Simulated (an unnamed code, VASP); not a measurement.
## Two plane-wave programs on HfN

```
Hf N
1.0
     0.00000    2.26500    2.26500
     2.26500    0.00000    2.26500
     2.26500    2.26500    0.00000
Hf N
1 1
Direct
  0.00000 0.00000 0.00000
  0.50000 0.50000 0.50000
```

Alike in both runs: task relaxation of cell and atoms; functional PBEsol; k mesh 16 × 16 × 16; occupations gaussian, width 0.2 eV; no spin polarisation.

|  | VASP | unnamed code |
| --- | --- | --- |
| version | VASP 6.6.1 | unnamed code |
| potentials or method | VASP PAW PBE potentials, release 64 (Hf_pv, N) | scalar-relativistic, plane waves, PAW |
| plane-wave cutoff (eV) | 600 | 420 |
| valence electrons in the cell | 15 | 31 |

VASP gave:

| Property | Result |
| --- | --- |
| gap on the k mesh at the Fermi level, each at its own relaxed structure (eV) | none |
| relaxed volume (Å³/atom) | 11.31 |
| relaxed length of the cell vector where the two differ most in proportion (Å) | 3.175 |

Problem. What did the unnamed code give for the same quantities?

Solution. gap on the k mesh at the Fermi level, each at its own relaxed structure (eV): none; relaxed volume (Å³/atom): 11.40; relaxed length of the cell vector where the two differ most in proportion (Å): 3.183.

VASP's potentials were made for PBE, not for PBEsol. A gap of «none» marks a metal or a gap that the smearing closes. VASP's potentials hold 15 valence electrons a cell and the unnamed code's 31, so a difference there can come from the potentials and not from the codes.

Neither program's run includes spin-orbit coupling.

Time and hardware:

- unnamed code: 15 s of wall time on 4 threads of an Arm Neoverse N1, started by `dft run input.yaml --threads 4 --pin off --max-ram 10240MiB --backend cpu --events-out ev --progress --plain --runs-dir out`.

Each time is that of a single run on a host shared with other jobs, which can slow it. The unnamed code's time covers its whole relaxation, of 7 steps. The unnamed code was a development build. These times show the scale of the cost.
